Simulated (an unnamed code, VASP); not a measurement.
## Two plane-wave programs on BaTiO3

Contents of INCAR:

```
SYSTEM = BaTiO3
  ALGO = Normal
  EDIFF = 1E-6
  ENCUT = 600
  GGA = PE
  GGA_COMPAT = .False.
  ISIF = 2
  ISMEAR = 0
  LASPH = .True.
  LCHARG = .False.
  LREAL = .False.
  LWAVE = .False.
  NBANDS = 28
  NELM = 120
  PREC = Accurate
  SIGMA = 0.02
```

File KPOINTS:

```
k-points
0
Gamma
  8 8 8
  0 0 0
```

The input POSCAR:

```
BaTiO3
1.0
    4.0194532082      0.0000000000      0.0000000000
    0.0000000000      4.0194532082      0.0000000000
    0.0000000000      0.0000000000      4.0194532082
Ba O Ti
1 3 1
Direct
    0.0000000000      0.0000000000      0.0000000000
    0.5000000000      0.5000000000      0.0000000000
    0.0000000000      0.5000000000      0.5000000000
    0.5000000000      0.0000000000      0.5000000000
    0.5000000000      0.5000000000      0.5000000000
```

Input for the unnamed code:

```yaml
crystal:
  lattice:
    - [4.0194532082, 0.0, 0.0]
    - [0.0, 4.0194532082, 0.0]
    - [0.0, 0.0, 4.0194532082]
  atoms:
    - { symbol: Ba, position: [0.0, 0.0, 0.0] }
    - { symbol: O, position: [0.5, 0.5, 0.0] }
    - { symbol: Ti, position: [0.5, 0.5, 0.5] }
    - { symbol: O, position: [0.0, 0.5, 0.5] }
    - { symbol: O, position: [0.5, 0.0, 0.5] }
basis:
  ecutwfc: 420
kpoints:
  mp_grid: { grid: [8, 8, 8] }
  band_path:
    path:
      - [[0.0, 0.0, 0.0], [0.0, 0.5, 0.0], [0.5, 0.5, 0.0], [0.0, 0.0, 0.0], [0.5, 0.5, 0.5], [0.0, 0.5, 0.0]]
      - [[0.5, 0.5, 0.5], [0.5, 0.5, 0.0]]
    npoints: 10
hamiltonian:
  xc: pbe
  pseudopotentials: { kind: paw, paw: { folder: soft_1 } }
scf:
  occupations: { method: gaussian, width: 0.02 }
  n_extra_bands: 8
output:
  forces: true
  stress: true
  eigenvalues: true
```

Alike in both runs: task single point; functional PBE; k mesh 8 × 8 × 8; occupations gaussian, width 0.02 eV; no spin polarisation.

```csv
,VASP,unnamed code
version,VASP 6.6.1,unnamed code
potentials or method,"VASP PAW PBE potentials, release 64 (Ba_sv, O, Ti_sv)","scalar-relativistic, plane waves, PAW"
plane-wave cutoff (eV),600,420
valence electrons in the cell,40,40
```

VASP gave:

```
gap on the k mesh at the Fermi level (eV) : 1.72
least direct gap on the mesh (eV)         : 1.88
pressure (GPa)                            : 1.5
```

Q: Estimate the unnamed code's values.

A: gap on the k mesh at the Fermi level (eV): 1.79; least direct gap on the mesh (eV): 1.90; pressure (GPa): 0.0.

With one functional, cell and mesh, what is left measures potentials, basis and numerics.

Spin-orbit coupling is off throughout.

Cost of the runs:

|  | unnamed code | VASP |
| --- | --- | --- |
| wall time | 1.7 s | not given |
| run on | 8 threads | 1 core |
| processor | Intel Xeon Platinum 8259CL (Skylake/Cascade Lake) | Intel Xeon 8259CL |
| launch command | `dft run input.yaml --threads 8 --pin off --max-ram 22528MiB --backend cpu --events-out ev --progress --plain --runs-dir out` | `mpirun -np 1 vasp_std > vasp.out` |

Each run was timed once on a host shared with other jobs, which can slow it. A run may also have computed things that aren't shown. The unnamed code was a development build.
